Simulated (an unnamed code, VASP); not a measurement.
PtS2: VASP beside the unnamed code

The input INCAR:

```
SYSTEM = PtS2
ALGO = Normal
DIPOL = 0.5 0.5 0.500
EDIFF = 1E-6
ENCUT = 520
GGA = PE
IDIPOL = 3
ISIF = 2
ISMEAR = 0
IVDW = 12
LASPH = .True.
LCHARG = .False.
LDIPOL = .True.
LREAL = .False.
LWAVE = .False.
NBANDS = 18
NELM = 60
PREC = Accurate
SIGMA = 0.02
```

KPOINTS

```
k-points
0
Gamma
  9 9 1
  0 0 0
```

POSCAR

```
PtS2
1.0
    3.6830000000      0.0000000000      0.0000000000
   -1.8415000000      3.1895715621      0.0000000000
    0.0000000000      0.0000000000     30.8254864268
S Pt
2 1
Direct
    0.6666666667      0.3333333333      0.4576162406
    0.3333333333      0.6666666667      0.5423837594
    0.0000000000      0.0000000000      0.5000000000
```

Input for the unnamed code:

```yaml
crystal:
  lattice:
    - [3.683, 0.0, 0.0]
    - [-1.8415, 3.1895715621, 0.0]
    - [0.0, 0.0, 30.8254864268]
  atoms:
    - { symbol: S, position: [0.6666666667, 0.3333333333, 0.4576162406] }
    - { symbol: Pt, position: [0.0, 0.0, 0.5] }
    - { symbol: S, position: [0.3333333333, 0.6666666667, 0.5423837594] }
  periodic: [true, true, false]
basis:
  ecutwfc: 420
kpoints:
  mp_grid: { grid: [9, 9, 1] }
hamiltonian:
  xc: pbe
  dispersion: d3bj
scf:
  occupations: { method: gaussian, width: 0.02 }
output:
  forces: true
  stress: true
  eigenvalues: true
```

Alike in both runs: task single point; functional PBE; dispersion D3(BJ); k mesh 9 × 9 × 1; occupations gaussian, width 0.02 eV; no spin polarisation.

|  | VASP | unnamed code |
| --- | --- | --- |
| version | VASP 6.6.1 | unnamed code |
| potentials or method | VASP PAW PBE potentials, release 64 (S, Pt) | scalar-relativistic, plane waves, PAW |
| plane-wave cutoff (eV) | 520 | 420 |
| valence electrons in the cell | 22 | 30 |

|  | VASP | unnamed code | unnamed code less VASP |
| --- | --- | --- | --- |
| gap on the k mesh at the Fermi level (eV) | 1.61 | 1.61 | +0.002 |
| least direct gap on the mesh (eV) | 1.68 | 1.68 | -0.001 |
| rms of the force components (eV/Å) | 0.707 | 0.694 | -0.0129 |

VASP's potentials hold 22 valence electrons a cell and the unnamed code's 30, so a difference there can come from the potentials and not from the codes.

Spin-orbit coupling is off throughout.

Cost of the runs:

|  | VASP | unnamed code |
| --- | --- | --- |
| wall time | not given | 5.3 s |
| run on | 1 core | 1 thread |
| processor | Intel Xeon Platinum 8559C (Emerald Rapids) | Arm Neoverse V1 |
| launch command | `mpirun -np 1 vasp_std > vasp.out` | `dft run input.yaml --threads 1 --pin off --max-ram 3072MiB --backend cpu --events-out ev --progress --plain --runs-dir out` |

Each time is that of a single run on a shared host, so it is rough. A run may also have computed things that aren't shown. The unnamed code was a development build.
